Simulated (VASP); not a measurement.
# VSi2 (Cmcm) in VASP: single point with r2SCAN

Aim: the single point of VSi2 with r2SCAN.

All numbers are computed with VASP 6.6.1; they aren't measurements. Logs are shortened: lines on timing, memory, paths and dates and some standing lists are left out, and cuts for length are marked.

**1. The cell of the first run**

Symmetry: Cmcm, No. 63, orthorhombic system. Conventional cell: a = 3.264 Å, b = 12.156 Å, c = 3.498 Å, α = 90.00°, β = 90.00°, γ = 90.00°. Si (site symmetry m2m) has 6 Si at 2.35 to 2.89 Å and 6 V at 2.44 to 2.60 Å within 3.1 Å. Within 3.3 Å of Si (site symmetry m2m) lie 10 Si at 2.39 to 3.26 Å and 4 V at 2.46 to 2.47 Å. V (site symmetry m2m) has 10 Si at 2.44 to 2.60 Å and 4 V at 3.04 to 3.26 Å within 3.3 Å.

**2. Single point, r2SCAN**

The input, POSCAR:

```
VSi2
1.0
    3.2642558267      0.0000000000      0.0000000000
    1.6321279134     -6.0778134763      0.0000000000
    0.0000000000      0.0000000000     -3.4977380850
Si V
4 2
Direct
    0.4356182811      0.1287634378      0.8609992489
    0.5643817189      0.8712365622      0.3609992489
    0.2464756147      0.5070487706      0.3610016028
    0.7535243853      0.4929512294      0.8610016028
    0.1024332902      0.7951334196     -0.1390008516
    0.8975667098      0.2048665804      0.3609991484
```

The input, INCAR.step1:

```
SYSTEM = VSi2
PREC = Accurate
ENCUT = 520
ISMEAR = -1
SIGMA = 0.1
LREAL = .FALSE.
LASPH = .TRUE.
NELM = 80
NBANDS = 30
GGA = PE
ALGO = Normal
EDIFF = 1E-4
LWAVE = .TRUE.
LCHARG = .FALSE.
```

The input, INCAR.step2:

```
SYSTEM = VSi2
PREC = Accurate
ENCUT = 520
EDIFF = 1E-6
ISMEAR = -1
SIGMA = 0.1
LREAL = .FALSE.
LASPH = .TRUE.
NELM = 80
ALGO = Normal
ISIF = 2
LWAVE = .FALSE.
LCHARG = .FALSE.
METAGGA = R2SCAN
LMIXTAU = .TRUE.
NBANDS = 30
ISTART = 1
```

The input, KPOINTS:

```
regular mesh
0
G
  6 6 4
  0 0 0
```

Potentials or basis: VASP PAW PBE potentials, release 64 (Si, V_sv).

Run with:

```console
> cat potpaw_PBE.64/Si/POTCAR potpaw_PBE.64/V_sv/POTCAR > POTCAR
> cp INCAR.step1 INCAR
> mpirun -np 1 vasp_std > vasp.out
> cp INCAR.step2 INCAR
> mpirun -np 1 vasp_std > vasp.out
```

OUTCAR:

```text
SYSTEM = VSi2
   PREC = Accurate
   ENCUT = 520
   EDIFF = 1E-6
   ISMEAR = -1
   LREAL = .FALSE.
   LASPH = .TRUE.
   NELM = 80
   ISIF = 2
   METAGGA = R2SCAN
   ISTART = 1

 ion  position               nearest neighbor table
   1  0.436  0.129  0.861-   2 2.35   2 2.35   6 2.44   6 2.44   6 2.44   6 2.44   5 2.60   5 2.60
                             4 2.75   4 2.75   3 2.89   3 2.89
   2  0.564  0.871  0.361-   1 2.35   1 2.35   5 2.44   5 2.44   5 2.44   5 2.44   6 2.60   6 2.60
                             3 2.75   3 2.75   4 2.89   4 2.89
   3  0.246  0.507  0.361-   4 2.39   4 2.39   4 2.39   4 2.39   6 2.46   6 2.46   5 2.47   5 2.47
                             2 2.75   2 2.75   1 2.89   1 2.89
   4  0.754  0.493  0.861-   3 2.39   3 2.39   3 2.39   3 2.39   5 2.46   5 2.46   6 2.47   6 2.47
                             1 2.75   1 2.75   2 2.89   2 2.89
   5  0.102  0.795  0.861-   2 2.44   2 2.44   2 2.44   2 2.44   4 2.46   4 2.46   3 2.47   3 2.47
                             1 2.60   1 2.60
   6  0.898  0.205  0.361-   1 2.44   1 2.44   1 2.44   1 2.44   3 2.46   3 2.46   4 2.47   4 2.47
                             2 2.60   2 2.60

  LATTYP: Found a base centered orthorhombic cell.
 ALAT       =     3.2642558267
 B/A-ratio  =     3.7238585448
 C/A-ratio  =     1.0715269485

  Lattice vectors:

 A1 = (   1.6321279133,   6.0778134763,   0.0000000000)
 A2 = (   1.6321279134,  -6.0778134763,   0.0000000000)
 A3 = (   0.0000000000,   0.0000000000,  -3.4977380850)

Analysis of symmetry for initial positions (statically):
=====================================================================
 Subroutine PRICEL returns:
 Original cell was already a primitive cell.

 Routine SETGRP: Setting up the symmetry group for a
 base centered orthorhombic supercell.

 Subroutine GETGRP returns: Found  8 space group operations
 (whereof  2 operations were pure point group operations)
 out of a pool of  8 trial point group operations.

The static configuration has the point symmetry C_1h.
 The point group associated with its full space group is D_2h.

Analysis of symmetry for dynamics (positions and initial velocities):
=====================================================================
 Subroutine PRICEL returns:
 Original cell was already a primitive cell.

 Routine SETGRP: Setting up the symmetry group for a
 base centered orthorhombic supercell.

 Subroutine GETGRP returns: Found  8 space group operations
 (whereof  2 operations were pure point group operations)
 out of a pool of  8 trial point group operations.

The dynamic configuration has the point symmetry C_1h.
 The point group associated with its full space group is D_2h.

 Subroutine INISYM returns: Found  8 space group operations
 (whereof  2 operations are pure point group operations),
[... 111 lines left out ...]
   ISYM   =      2    0-nonsym 1-usesym 2-fastsym
   POTIM  = 0.5000    time-step for ionic-motion
   TEBEG  =    0.0;   TEEND  =   0.0 temperature during run
   PSTRESS=    0.0 pullay stress
   NELECT =      42.0000    total number of electrons
   NUPDOWN=      -1.0000    fix difference up-down
   EMIN   =  10.00;   EMAX   =-10.00  energy-range for DOS
   EFERMI =   0.00;   METHOD = LEGACY
   ISMEAR =    -1;   SIGMA  =   0.10  broadening in eV -4-tet -1-fermi 0-gaus
   EFERMI_NEDOS =   21; number of points for ismear=-14 and -15
   IALGO  =     38    algorithm
   IMIX   =      4    mixing-type and parameters
     AMIX     =   0.40;   BMIX     =  1.00
     AMIX_MAG =   1.60;   BMIX_MAG =  1.00
  volume/ion in A,a.u.               =      11.57        78.05
  Fermi-wavevector in a.u.,A,eV,Ry     =   1.384793  2.616880 26.091249  1.917653
  Thomas-Fermi vector in A             =   2.509264
   LORBIT       =      0    0 simple, 1 ext, 2 COOP (PROOUT), +10 PAW based schemes
   METAGGA = R2SCAN    functional components
   LHFCALC =     F    Hartree Fock is set to
   AEXX    =    0.0000 exact exchange contribution
   IVDW    =     0    specifies the selected vdW correction
   LEPSILON=     F    determine dielectric tensor
   LRPA    =     F    only Hartree local field effects (RPA)
 non-spin polarized calculation
  energy-cutoff  :      520.00
  volume of cell :       69.39
 maximum number of plane-waves:      1888
   NGX = 13   NGY = 23   NGZ = 13

 number of electron      42.0000008 magnetization

 Free energy of the ion-electron system (eV)
  ---------------------------------------------------
  ext. energy  EPLUGINS =         0.00000000
  ---------------------------------------------------
  free energy    TOTEN  =       -64.56247673 eV

  energy without entropy =      -64.47335410  energy(sigma->0) =      -64.51791542

 E-fermi :  13.4435     XC(G=0): -13.5574

 val. band max:       13.4381156187   @ k =   0.3333   0.1667   0.2500
 cond. band min:      13.4949620033   @ k =   0.5000   0.1667   0.2500
 fundamental gap:      0.0568463846
 Fermi energy:        13.4434911731

 k-point     1 :       0.0000    0.0000    0.0000
  band No.  band energies     occupation
      1     -53.4399      2.00000
      2     -53.4242      2.00000
      3     -26.3011      2.00000
      4     -26.2831      2.00000
      5     -26.2821      2.00000
      6     -26.2811      2.00000
[... 781 lines left out ...]
     29      16.8393      0.00000
     30      18.2160      0.00000

 [... further k-points ...]

------------------------ aborting loop because EDIFF is reached ----------------------------------------

  FORCE on cell =-STRESS in cart. coord.  units (eV):
  Direction    XX          YY          ZZ          XY          YZ          ZX
  --------------------------------------------------------------------------------------
  -------------------------------------------------------------------------------------
  Total        8.8120162      8.8438055      8.7571867     -0.0000000     -0.0000000      0.0000000
  in kB      203.4543717    204.1883336    202.1884533     -0.0000000     -0.0000000      0.0000000
  external PRESSURE =     203.2770528 kB  Pullay stress =       0.0000000 kB

 VOLUME and BASIS-vectors are now :
 -----------------------------------------------------------------------------
  energy-cutoff  :      520.00
  volume of cell :       69.39
      direct lattice vectors                 reciprocal lattice vectors
     3.264255827  0.000000000  0.000000000     0.306348538  0.082266427  0.000000000
     1.632127913 -6.077813476  0.000000000     0.000000000 -0.164532854  0.000000000
     0.000000000  0.000000000 -3.497738085     0.000000000  0.000000000 -0.285899051

 POSITION                                       TOTAL-FORCE (eV/Angst)
 -----------------------------------------------------------------------------------
      1.63213     -0.78260     -3.01155        -0.000000      0.017438      0.000000
      3.26426     -5.29521     -1.26268         0.000000     -0.017438      0.000000
      1.63213     -3.08175     -1.26269        -0.000000      0.001181      0.000000
      3.26426     -2.99607     -3.01156         0.000000     -0.001181      0.000000
      1.63213     -4.83267     -3.01155         0.000000     -0.000185      0.000000
      3.26426     -1.24514     -1.26268        -0.000000      0.000185      0.000000
 -----------------------------------------------------------------------------------
    total drift:                                0.000000      0.000000     -0.000711

  FREE ENERGIE OF THE ION-ELECTRON SYSTEM (eV)
  ---------------------------------------------------
  free  energy   TOTEN  =       -64.5624767271 eV

  energy  without entropy=      -64.4733541042  energy(sigma->0) =      -64.51791542
```

Run time: 5 min. Hardware: 1 thread of Intel Xeon (Emerald Rapids), shared host; peak memory 0.21 GiB.

Results:

```yaml
Free_energy: -64.5625 eV
Pressure: 20.3 GPa
Largest_force: 0.017 eV/Å
Band_gap_on_the_k_mesh: zero (bands 21 and 22 overlap by 1.24 eV)
```

Forces in eV/Å, atoms in the order of the input:
```
Si   0.000  0.017  0.000
Si   0.000 -0.017  0.000
Si   0.000  0.001  0.000
Si   0.000 -0.001  0.000
V    0.000  0.000  0.000
V    0.000  0.000  0.000
```

Levels at points of the mesh, in eV from the Fermi level:
| k point | band 17 | band 18 | band 19 | band 20 | band 21 | band 22 | band 23 | band 24 | band 25 | band 26 |
| --- | --- | --- | --- | --- | --- | --- | --- | --- | --- | --- |
| (0.00, 0.00, 0.00) | -2.98 | -2.72 | -2.34 | -0.86 | -0.47 | -0.42 | 0.30 | 0.66 | 1.73 | 1.80 |
| (0.50, 0.00, 0.00) | -3.52 | -2.07 | -1.93 | -1.87 | -1.73 | 0.91 | 1.00 | 1.09 | 1.16 | 1.36 |
| (0.00, 0.50, 0.00) | -3.84 | -2.41 | -2.15 | -0.99 | -0.74 | -0.46 | -0.27 | 1.59 | 2.27 | 2.55 |
| (0.00, 0.00, 0.50) | -2.66 | -2.66 | -0.83 | -0.83 | 0.35 | 0.35 | 1.10 | 1.10 | 1.44 | 1.44 |
| (0.50, 0.00, 0.50) | -3.99 | -3.99 | -3.75 | -3.75 | 0.59 | 0.59 | 1.28 | 1.28 | 2.10 | 2.10 |
| (0.00, 0.50, 0.50) | -3.18 | -3.18 | -1.82 | -1.82 | 0.31 | 0.31 | 0.49 | 0.49 | 2.67 | 2.67 |

Caveat: the k points lie up to 0.45 Å⁻¹ apart, too coarse for converged energies and pressures of a metal; the PAW data sets were made with another functional, which shifts forces and pressure a little.

The gap in the log of VASP goes by the Fermi energy; the results here count the filled bands.